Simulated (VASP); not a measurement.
# SrO (Fm-3m) in VASP: relaxation of cell and atoms with LDA

Aim: the relaxation of cell and atoms of SrO with LDA.

Program: VASP 6.6.1. These are calculated values, not measurements. Logs are shortened: lines on timing, memory, paths and dates and some standing lists are left out, and cuts for length are marked.

### Step 1. The cell of the first run

It takes space group Fm-3m (No. 225, cubic). Conventional cell: a = 5.064 Å, b = 5.064 Å, c = 5.064 Å, α = 90.00°, β = 90.00°, γ = 90.00°. Within 3.3 Å of Sr (site symmetry m-3m) lie 6 O at 2.53 Å. O (site symmetry m-3m) has 6 Sr at 2.53 Å within 3.3 Å.

### Step 2. Relaxation of cell and atoms, LDA, target pressure 50 GPa, at which the enthalpy is minimised

Contents of INCAR:

```
SYSTEM = SrO
  PREC = Accurate
  ENCUT = 600
  EDIFF = 1E-7
  ISMEAR = 0
  SIGMA = 0.01
  LREAL = .False.
  LASPH = .True.
  NELM = 120
  ALGO = Normal
  ISIF = 3
  LWAVE = .False.
  LCHARG = .False.
  GGA = CA
  IBRION = 2
  NSW = 80
  EDIFFG = -0.001
  PSTRESS = 500.0
  GGA_COMPAT = .False.
  NELMIN = 4
```

Contents of KPOINTS:

```
regular mesh
0
Gamma
  8 8 8
  0 0 0
```

Contents of POSCAR:

```
SrO
1.0
    0.0000000000      2.5321149604      2.5321149604
    2.5321149604      0.0000000000      2.5321149604
    2.5321149604      2.5321149604      0.0000000000
Sr O
1 1
Direct
    0.0000000000      0.0000000000      0.0000000000
    0.5000000000      0.5000000000      0.5000000000
```

Potentials or basis: VASP PAW LDA potentials, release 64 (Sr_sv, O).

On the command line:

```sh
cat potpaw_LDA.64/Sr_sv/POTCAR potpaw_LDA.64/O/POTCAR > POTCAR
mpirun -np 1 vasp_std > vasp.out
```

OUTCAR:

```text
SYSTEM = SrO
   PREC = Accurate
   ENCUT = 600
   EDIFF = 1E-7
   ISMEAR = 0
   LREAL = .False.
   LASPH = .True.
   NELM = 120
   ISIF = 3
   GGA = CA
   IBRION = 2
   NSW = 80
   EDIFFG = -0.001
   PSTRESS = 500.0
   NELMIN = 4

 ion  position               nearest neighbor table
   1  0.000  0.000  0.000-   2 2.53   2 2.53   2 2.53   2 2.53   2 2.53   2 2.53
   2  0.500  0.500  0.500-   1 2.53   1 2.53   1 2.53   1 2.53   1 2.53   1 2.53

  LATTYP: Found a face centered cubic cell.
 ALAT       =     5.0642299208

  Lattice vectors:

 A1 = (   0.0000000000,   2.5321149604,   2.5321149604)
 A2 = (   2.5321149604,   0.0000000000,   2.5321149604)
 A3 = (   2.5321149604,   2.5321149604,   0.0000000000)

Analysis of symmetry for initial positions (statically):
=====================================================================
 Subroutine PRICEL returns:
 Original cell was already a primitive cell.

 Routine SETGRP: Setting up the symmetry group for a
 face centered cubic supercell.

 Subroutine GETGRP returns: Found 48 space group operations
 (whereof 48 operations were pure point group operations)
 out of a pool of 48 trial point group operations.

The static configuration has the point symmetry O_h .

Analysis of symmetry for dynamics (positions and initial velocities):
=====================================================================
 Subroutine PRICEL returns:
 Original cell was already a primitive cell.

 Routine SETGRP: Setting up the symmetry group for a
 face centered cubic supercell.

 Subroutine GETGRP returns: Found 48 space group operations
 (whereof 48 operations were pure point group operations)
 out of a pool of 48 trial point group operations.

The dynamic configuration has the point symmetry O_h .

 Subroutine INISYM returns: Found 48 space group operations
 (whereof 48 operations are pure point group operations),
 and found     1 'primitive' translations

----------------------------------------------------------------------------------------

                                     Primitive cell

  volume of cell :      32.4698

  direct lattice vectors                    reciprocal lattice vectors
     0.000000000  2.532114960  2.532114960    -0.197463388  0.197463388  0.197463388
     2.532114960  0.000000000  2.532114960     0.197463388 -0.197463388  0.197463388
     2.532114960  2.532114960  0.000000000     0.197463388  0.197463388 -0.197463388

  length of vectors
     3.580951318  3.580951318  3.580951318     0.342016621  0.342016621  0.342016621

  position of ions in fractional coordinates (direct lattice)
     0.000000000  0.000000000  0.000000000
     0.500000000  0.500000000  0.500000000

  ion indices of the primitive-cell ions
   primitive index   ion index
                 1           1
                 2           2

----------------------------------------------------------------------------------------

 KPOINTS: regular mesh

Automatic generation of k-mesh.
 Grid dimensions read from file:
 generate k-points for:    8    8    8

 Generating k-lattice:

  Cartesian coordinates                     Fractional coordinates (reciprocal lattice)
    -0.024682924  0.024682924  0.024682924     0.125000000  0.000000000  0.000000000
     0.024682924 -0.024682924  0.024682924     0.000000000  0.125000000  0.000000000
     0.024682924  0.024682924 -0.024682924     0.000000000  0.000000000  0.125000000

  Length of vectors
     0.042752078  0.042752078  0.042752078

  Shift w.r.t. Gamma in fractional coordinates (k-lattice)
     0.000000000  0.000000000  0.000000000

 Subroutine IBZKPT returns following result:
 ===========================================

 Found     29 irreducible k-points:

 Following reciprocal coordinates:
            Coordinates               Weight
  0.000000  0.000000  0.000000      1.000000
  0.125000  0.000000  0.000000      8.000000
  0.250000  0.000000  0.000000      8.000000
  0.375000  0.000000  0.000000      8.000000
  0.500000  0.000000  0.000000      4.000000
  0.125000  0.125000  0.000000      6.000000
[... 16 lines left out ...]
  0.500000  0.250000  0.125000     48.000000
 -0.375000  0.250000  0.125000     24.000000
 [... further k-points ...]
   k-points           NKPTS =     29   k-points in BZ     NKDIM =     29   number of bands    NBANDS=     12
   number of dos      NEDOS =    301   number of ions     NIONS =      2
   total plane-waves  NPLWV =  27000
   dimension x,y,z NGX =    30 NGY =   30 NGZ =   30
   dimension x,y,z NGXF=    60 NGYF=   60 NGZF=   60
   ions per type =               1   1
   NGX,Y,Z   is equivalent  to a cutoff of  13.93, 13.93, 13.93 a.u.
   NGXF,Y,Z  is equivalent  to a cutoff of  27.86, 27.86, 27.86 a.u.
 SYSTEM =  SrO
   PREC   = accura    normal or accurate (medium, high low for compatibility)
   ISTART =      0    job   : 0-new  1-cont  2-samecut
   ICHARG =      2    charge: 1-file 2-atom 10-const
   ISPIN  =      1    spin polarized calculation?
   LNONCOLLINEAR =      F non collinear calculations
   LSORBIT =      F    spin-orbit coupling
   LASPH  =      T    aspherical Exc in radial PAW
   ENCUT  =  600.0 eV  44.10 Ry    6.64 a.u.   7.15  7.15  7.15*2*pi/ulx,y,z
   NELM   =    120;   NELMIN=  4; NELMDL= -5     # of ELM steps
   EDIFF  = 0.1E-06   stopping-criterion for ELM
   LREAL  =      F    real-space projection
   EDIFFG = -.1E-02   stopping-criterion for IOM
   NSW    =     80    number of steps for IOM
   IBRION =      2    ionic relax: 0-MD 1-quasi-New 2-CG
   NFREE  =      1    steps in history (QN), initial steepest desc. (CG)
   ISIF   =      3    stress and relaxation
   ISYM   =      2    0-nonsym 1-usesym 2-fastsym
   POTIM  = 0.5000    time-step for ionic-motion
   TEBEG  =    0.0;   TEEND  =   0.0 temperature during run
   PSTRESS=  500.0 pullay stress
   NELECT =      16.0000    total number of electrons
   NUPDOWN=      -1.0000    fix difference up-down
   EMIN   =  10.00;   EMAX   =-10.00  energy-range for DOS
   EFERMI =   0.00;   METHOD = LEGACY
   ISMEAR =     0;   SIGMA  =   0.01  broadening in eV -4-tet -1-fermi 0-gaus
   EFERMI_NEDOS =   21; number of points for ismear=-14 and -15
   IALGO  =     38    algorithm
   IMIX   =      4    mixing-type and parameters
     AMIX     =   0.40;   BMIX     =  1.00
     AMIX_MAG =   1.60;   BMIX_MAG =  1.00
  volume/ion in A,a.u.               =      16.23       109.56
  Fermi-wavevector in a.u.,A,eV,Ry     =   1.293068  2.443544 22.749284  1.672025
  Thomas-Fermi vector in A             =   2.424737
   LORBIT       =      0    0 simple, 1 ext, 2 COOP (PROOUT), +10 PAW based schemes
   GGA     = CA    functional components
   LHFCALC =     F    Hartree Fock is set to
   AEXX    =    0.0000 exact exchange contribution
   IVDW    =     0    specifies the selected vdW correction
   LEPSILON=     F    determine dielectric tensor
   LRPA    =     F    only Hartree local field effects (RPA)
 conjugate gradient relaxation of ions
 non-spin polarized calculation
 Gauss-broadening in eV      SIGMA  =   0.01
  energy-cutoff  :      600.00
  volume of cell :       32.47
 maximum number of plane-waves:      1106
 NGX is ok and might be reduce to    30

--------------------------------------- Ionic step        1  -------------------------------------------

 number of electron      15.9999999 magnetization

 Free energy of the ion-electron system (eV)
  ---------------------------------------------------
  ext. energy  EPLUGINS =         0.00000000
  ---------------------------------------------------
  free energy    TOTEN  =       -13.38874986 eV

  energy without entropy =      -13.38874986  energy(sigma->0) =      -13.38874986

------------------------ aborting loop because EDIFF is reached ----------------------------------------

  FORCE on cell =-STRESS in cart. coord.  units (eV):
  Direction    XX          YY          ZZ          XY          YZ          ZX
  --------------------------------------------------------------------------------------
  -------------------------------------------------------------------------------------
  Total        0.1502690      0.1502690      0.1502690      0.0000000      0.0000000      0.0000000
  in kB        7.4148031      7.4148031      7.4148031      0.0000000      0.0000000      0.0000000
  external PRESSURE =    -492.5851969 kB  Pullay stress =     500.0000000 kB
[... 23 lines left out ...]
  enthalpy is  TOTEN    =        -3.2557117681 eV   P V=       10.1330380889

--------------------------------------- Ionic step        2  -------------------------------------------

 number of electron      16.0000000 magnetization

 E-fermi :  11.3417     XC(G=0): -15.2721

 val. band max:       11.3372447288   @ k =  -0.3750   0.3750   0.1250
 cond. band min:      11.3552807516   @ k =   0.5000   0.3750   0.1250
 fundamental gap:      0.0180360227
 Fermi energy:        11.3417124175

 k-point     1 :       0.0000    0.0000    0.0000
  band No.  band energies     occupation
      1     -25.8179      2.00000
      2      -5.3140      2.00000
      3      -2.6857      2.00000
      4      -2.6857      2.00000
      5      -2.6857      2.00000
      6       8.6297      2.00000
      7       8.6297      2.00000
      8       8.6297      2.00000
      9      14.9608      0.00000
     10      14.9608      0.00000
     11      14.9608      0.00000
     12      22.6510      0.00000
[... 412 lines left out ...]
  FREE ENERGIE OF THE ION-ELECTRON SYSTEM (eV)
  ---------------------------------------------------
  free  energy   TOTEN  =       -12.8640567205 eV

  energy  without entropy=      -12.8640567205  energy(sigma->0) =      -12.86405672

  enthalpy is  TOTEN    =        -4.5390421686 eV   P V=        8.3250145519

[... ionic steps 4 to 13 ...]

--------------------------------------- Ionic step       14  -------------------------------------------

 number of electron      16.0000001 magnetization

------------------------ aborting loop because EDIFF is reached ----------------------------------------

  FORCE on cell =-STRESS in cart. coord.  units (eV):
  Direction    XX          YY          ZZ          XY          YZ          ZX
  --------------------------------------------------------------------------------------
  -------------------------------------------------------------------------------------
  Total        7.7639752      7.7639752      7.7639752      0.0000000      0.0000000      0.0000000
  in kB      493.8000857    493.8000857    493.8000857      0.0000000      0.0000000      0.0000000
  external PRESSURE =      -6.1999143 kB  Pullay stress =     500.0000000 kB
[... 61 lines left out ...]
  enthalpy is  TOTEN    =        -4.6204035890 eV   P V=        7.8507249045

--------------------------------------- Ionic step       16  -------------------------------------------

 number of electron      16.0000001 magnetization

 Free energy of the ion-electron system (eV)
  ---------------------------------------------------
  ext. energy  EPLUGINS =         0.00000000
  ---------------------------------------------------
  free energy    TOTEN  =       -12.46583738 eV

  energy without entropy =      -12.46583738  energy(sigma->0) =      -12.46583738

 E-fermi :   3.6759     XC(G=0): -12.0159

 val. band max:        3.6026526515   @ k =   0.5000   0.5000   0.0000
 cond. band min:       5.7392342181   @ k =   0.5000   0.5000   0.0000
 fundamental gap:      2.1365815666
 Fermi energy:         3.6758596565

 k-point     1 :       0.0000    0.0000    0.0000
  band No.  band energies     occupation
      1     -28.2967      2.00000
      2     -11.9530      2.00000
      3      -9.4262      2.00000
      4      -9.4262      2.00000
      5      -9.4262      2.00000
      6       3.1299      2.00000
      7       3.1299      2.00000
      8       3.1299      2.00000
      9       9.4892      0.00000
     10       9.7154      0.00000
     11       9.7154      0.00000
     12       9.7154      0.00000
[... 374 lines left out ...]
  FREE ENERGIE OF THE ION-ELECTRON SYSTEM (eV)
  ---------------------------------------------------
  free  energy   TOTEN  =       -12.4658373797 eV

  energy  without entropy=      -12.4658373797  energy(sigma->0) =      -12.46583738

  enthalpy is  TOTEN    =        -4.6204145853 eV   P V=        7.8454227944

 reached required accuracy - stopping structural energy minimisation
```

It took 4.5 min on 1 thread of Intel Xeon 8481C, shared host; peak memory 0.18 GiB.

What came out:

- Free energy: -12.4658 eV
- Relaxed volume: 12.57 Å³/atom
- Relaxed cell: a = 3.288 Å, b = 3.288 Å, c = 3.288 Å, α = 60.00°, β = 60.00°, γ = 60.00°
- Space group after relaxing (to 0.1 Å): Fm-3m (No. 225)
- Energy change on relaxing (the run minimises the enthalpy): +461.5 meV/atom
- Ionic steps: 16
- Pressure after relaxing: 50.0 GPa
- Band gap on the k mesh: 2.14 eV

Step by step:
```
step  energy change (eV)  largest force (eV/Å)  pressure (GPa)  volume (Å³)
   1              0.0000                0.0000            0.74        32.47
   2             14.7155                0.0000          509.48        14.21
   3              0.5247                0.0000           33.79        26.68
   4              0.7471                0.0000           43.05        25.75
   5              0.9290                0.0000           50.24        25.12
   6              0.8874                0.0000           48.62        25.25
   7              0.8897                0.0000           48.69        25.25
   8              0.8966                0.0000           48.98        25.22
   9              0.8967                0.0000           48.98        25.22
  10              0.8971                0.0000           48.99        25.22
  11              0.8977                0.0000           49.01        25.22
  12              0.8991                0.0000           49.06        25.22
  13              0.9017                0.0000           49.17        25.21
  14              0.9070                0.0000           49.38        25.19
  15              0.9176                0.0000           49.79        25.16
  16              0.9229                0.0000           50.00        25.14
```

Final structure:
```
Sr O
1.0
     0.00000    2.32510    2.32510
     2.32510    0.00000    2.32510
     2.32510    2.32510    0.00000
Sr O
1 1
Direct
  0.00000 0.00000 0.00000
  0.50000 0.50000 0.50000
```

Caveat: the cell is relaxed towards a set pressure, so the run minimises the enthalpy, not the energy; the volume moved by over 15 % at a fixed basis, so the end points are rough. Zero-point motion and thermal expansion aren't in these numbers.
